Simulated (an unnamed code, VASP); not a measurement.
This is a calculation of KFeAs2 for the unnamed code.

Contents of input.yaml:

```yaml
crystal:
  lattice:
    - [-1.980368, 1.980368, 6.383019]
    - [1.980368, -1.980368, 6.383019]
    - [1.980368, 1.980368, -6.383019]
  atoms:
    - { symbol: As, position: [0.330738, 0.330738, 0.0] }
    - { symbol: As, position: [0.669262, 0.669262, 0.0] }
    - { symbol: Fe, position: [0.25, 0.75, 0.5], spin: 3.0 }
    - { symbol: K, position: [0.0, 0.0, 0.0] }
hamiltonian:
  xc: pbe
  pseudopotentials: { kind: paw }
magnetization:
  spin_polarized: true
  initial_magnetization: 3.0
  spin_locking: { lock_magnetization: hard }
kpoints:
  mp_grid: { grid: [8, 8, 8] }
scf:
  occupations: { method: fermi_dirac, width: 0.05 }
  lower_state_search: "off"
output:
  forces: true
  stress: true
  eigenvalues: true
```

Potentials or basis: unnamed-code PAW.

The run is started by

```bash
$ dft run input.yaml --threads 2 --pin off --max-ram 5632MiB --backend cpu --events-out ev --progress --plain --runs-dir out
```

**Question.** Set up the same calculation for VASP 6.6.1. Potentials there: VASP PAW PBE potentials, release 64 (As, Fe, K_sv).

**Answer.** As run (the cutoff follows the program's own potentials):

Contents of INCAR:

```
PREC = Accurate
ENCUT = 520
EDIFF = 1E-7
ISMEAR = -1
SIGMA = 0.05
LREAL = F
LASPH = T
NELM = 150
ALGO = Normal
ISIF = 2
LWAVE = F
LCHARG = F
ISPIN = 2
MAGMOM = 0 0 3 0
LORBIT = 11
NUPDOWN = 3.0
LMAXMIX = 4
GGA = PE
NBANDS = 26
```

The input KPOINTS:

```
regular mesh
0
Gamma
  8 8 8
```

File POSCAR:

```
KFeAs2
1.0
   -1.9803680000      1.9803680000      6.3830190000
    1.9803680000     -1.9803680000      6.3830190000
    1.9803680000      1.9803680000     -6.3830190000
As Fe K
2 1 1
Direct
    0.3307380000      0.3307380000      0.0000000000
    0.6692620000      0.6692620000      0.0000000000
    0.2500000000      0.7500000000      0.5000000000
    0.0000000000      0.0000000000      0.0000000000
```

Potentials or basis: VASP PAW PBE potentials, release 64 (As, Fe, K_sv).

Run with:

```bash
$ cat potpaw_PBE.64/As/POTCAR potpaw_PBE.64/Fe/POTCAR potpaw_PBE.64/K_sv/POTCAR > POTCAR
$ mpirun -np 1 vasp_std > vasp.out
```

Both were run:

|  | VASP | unnamed code | unnamed code less VASP |
| --- | --- | --- | --- |
| pressure (GPa) | 3.4 | 3.4 | -0.03 |
| traceless stress, the component that is largest in VASP (GPa) | -2.81 | -2.78 | +0.035 |
| rms of the force components (eV/Å) | 0.143 | 0.149 | +0.0056 |
| net moment per atom (μB) | 0.75 | 0.75 | 0.000 |
| size of the moment on the site where the two differ most (μB) | 2.25 | 2.13 | -0.122 |

Site moments also hang on the region over which each program counts them. Atom by atom the forces differ by 0.006 eV/Å (rms over components). The functional is the same, so the differences come from potentials, cutoffs and numerics. VASP's potentials hold 27 valence electrons a cell and the unnamed code's 55, so a difference there can come from the potentials and not from the codes.

Run times:

|  | unnamed code | VASP |
| --- | --- | --- |
| wall time | 34 s | not given |
| run on | 2 threads | 1 core |
| processor | Arm Neoverse V2 | AMD EPYC 9R45 (Zen 5) |
| launch command | `dft run input.yaml --threads 2 --pin off --max-ram 5632MiB --backend cpu --events-out ev --progress --plain --runs-dir out` | `mpirun -np 1 vasp_std > vasp.out` |

Each time is that of a single run on a host shared with other jobs, which can slow it. A run may also have computed things that aren't shown. The unnamed code was a development build. These times show the scale of the cost.
